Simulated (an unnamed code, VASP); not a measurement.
## WSe2 in VASP and in the unnamed code

File INCAR:

```
  ALGO = Normal
  EDIFF = 1E-6
  ENCUT = 500
  GGA = PE
  GGA_COMPAT = False
  ISIF = 2
  ISMEAR = 0
  LASPH = True
  LCHARG = False
  LREAL = False
  LWAVE = False
  NBANDS = 64
  NELM = 120
  PREC = Accurate
  SIGMA = 0.05
```

Contents of KPOINTS:

```
k-points
0
Gamma
  12 12 1
```

Contents of POSCAR:

```
WSe2
1.0
    3.3206779314      0.0000000000      0.0000000000
   -1.6603389657      2.8757914463      0.0000000000
    0.0000000000      0.0000000000     42.1624923318
W Se
4 8
Direct
    0.6666666667      0.3333333333      0.9017078408
    0.6666666667      0.3333333333      0.2946354236
    0.3333333333      0.6666666667      0.7053645764
    0.3333333333      0.6666666667      0.0982921592
    0.3333333333      0.6666666667      0.9449957770
    0.3333333333      0.6666666667      0.3379184716
    0.6666666667      0.3333333333      0.7486532095
    0.6666666667      0.3333333333      0.1415801562
    0.3333333333      0.6666666667      0.8584198438
    0.3333333333      0.6666666667      0.2513467905
    0.6666666667      0.3333333333      0.6620815284
    0.6666666667      0.3333333333      0.0550042230
```

Input for the unnamed code:

```yaml
crystal:
  lattice:
    - [3.3206779314, 0.0, 0.0]
    - [-1.6603389657, 2.8757914463, 0.0]
    - [0.0, 0.0, 42.1624923318]
  atoms:
    - { symbol: W, position: [0.6666666667, 0.3333333333, 0.9017078408] }
    - { symbol: W, position: [0.6666666667, 0.3333333333, 0.2946354236] }
    - { symbol: W, position: [0.3333333333, 0.6666666667, 0.7053645764] }
    - { symbol: W, position: [0.3333333333, 0.6666666667, 0.0982921592] }
    - { symbol: Se, position: [0.3333333333, 0.6666666667, 0.944995777] }
    - { symbol: Se, position: [0.3333333333, 0.6666666667, 0.3379184716] }
    - { symbol: Se, position: [0.6666666667, 0.3333333333, 0.7486532095] }
    - { symbol: Se, position: [0.6666666667, 0.3333333333, 0.1415801562] }
    - { symbol: Se, position: [0.3333333333, 0.6666666667, 0.8584198438] }
    - { symbol: Se, position: [0.3333333333, 0.6666666667, 0.2513467905] }
    - { symbol: Se, position: [0.6666666667, 0.3333333333, 0.6620815284] }
    - { symbol: Se, position: [0.6666666667, 0.3333333333, 0.055004223] }
basis:
  ecutwfc: 420
kpoints:
  mp_grid: { grid: [12, 12, 1] }
hamiltonian:
  xc: pbe
scf:
  occupations: { method: gaussian, width: 0.05 }
  lower_state_search: "off"
output:
  forces: true
  eigenvalues: true
  stress: true
```

Alike in both runs: task single point; functional PBE; k mesh 12 × 12 × 1; occupations gaussian, width 0.05 eV; no spin polarisation.

|  | VASP | unnamed code |
| --- | --- | --- |
| version | VASP 6.6.1 | unnamed code |
| potentials or method | VASP PAW PBE potentials, release 64 (W_sv, Se) | scalar-relativistic, plane waves, PAW |
| plane-wave cutoff (eV) | 500 | 420 |
| valence electrons in the cell | 104 | 184 |

The unnamed code gave:

```
gap on the k mesh at the Fermi level (eV) : 1.09
rms of the force components (eV/Å)        : 0.962
```

Question: Which values does VASP return?

Answer: gap on the k mesh at the Fermi level (eV): 1.10; rms of the force components (eV/Å): 0.949.

Atom by atom the forces differ by 0.013 eV/Å (rms over components). With one functional, cell and mesh, what is left measures potentials, basis and numerics. VASP's potentials hold 104 valence electrons a cell and the unnamed code's 184, so a difference there can come from the potentials and not from the codes.

Neither program's run includes spin-orbit coupling.

Run times:

- unnamed code: 26 s of wall time on 4 threads of an Intel Xeon at 2.5 GHz (Skylake/Cascade Lake), started by `dft run input.yaml --threads 4 --pin off --max-ram 9216MiB --backend cpu --events-out ev --progress --plain --runs-dir out`.

Each time is that of a single run on a host shared with other jobs, which can slow it. A time includes anything else that the run computed. The unnamed code was a development build.
